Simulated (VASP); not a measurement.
Set up this calculation in VASP 6.6.1, as the native input.

- Task: single point
- Functional: PBE
- Potentials or basis: VASP PAW PBE potentials, release 64 (Si, Cl)
- Cutoff: 500 eV
- k mesh: 5 × 5 × 1
- Occupations: gaussian, width 0.2 eV
- Spin: no spin polarisation
- Dipole correction: no
- Further INCAR settings: ALGO = Normal; EDIFF = 1e-06; NBANDS = 34

The structure of Si4Cl lies in POSCAR:

```
Si4Cl
1.0
    3.8887632276      0.0000000000      0.0000000000
   -1.9443816138      3.3677677444      0.0000000000
    0.0000000000      0.0000000000     17.6440795445
Si Cl
8 2
Direct
    0.3333333333      0.6666666667      0.7115846457
    0.6666666667      0.3333333333      0.2884153543
    0.6666666667      0.3333333333      0.8889500873
    0.6666666667      0.3333333333      0.7545925575
    0.0000000000      0.0000000000      0.0670335061
    0.0000000000      0.0000000000      0.9329664939
    0.3333333333      0.6666666667      0.1110499127
    0.3333333333      0.6666666667      0.2454074425
    0.3333333333      0.6666666667      0.5937249292
    0.6666666667      0.3333333333      0.4062750708
```

These files were run (other wordings do the same):

INCAR

```
SYSTEM = Si4Cl
PREC = Accurate
ENCUT = 500
EDIFF = 1E-6
ISMEAR = 0
SIGMA = 0.2
LREAL = .False.
LASPH = .True.
NELM = 120
ALGO = Normal
ISIF = 2
LWAVE = .False.
LCHARG = .False.
GGA = PE
NBANDS = 34
GGA_COMPAT = .False.
```

KPOINTS

```
Automatic mesh
0
Gamma
  5 5 1
  0 0 0
```

Potentials or basis: VASP PAW PBE potentials, release 64 (Si, Cl).

Run with:

```console
$ cat potpaw_PBE.64/Si/POTCAR potpaw_PBE.64/Cl/POTCAR > POTCAR
$ mpirun -np 1 vasp_std > vasp.out
```

Results of the run:

```json
{"Pressure": "-0.1 GPa", "Largest force": "0.084 eV/Å", "Band gap on the k mesh": "0.92 eV (least direct gap 1.44 eV)"}
```

Caveat: this functional lacks dispersion, which binds layers or chains, so the pressure and a relaxed spacing across them are unreliable.

Wall time 45 s on 1 thread of Intel Xeon 8481C, with other jobs on the host, peak memory 0.31 GiB.
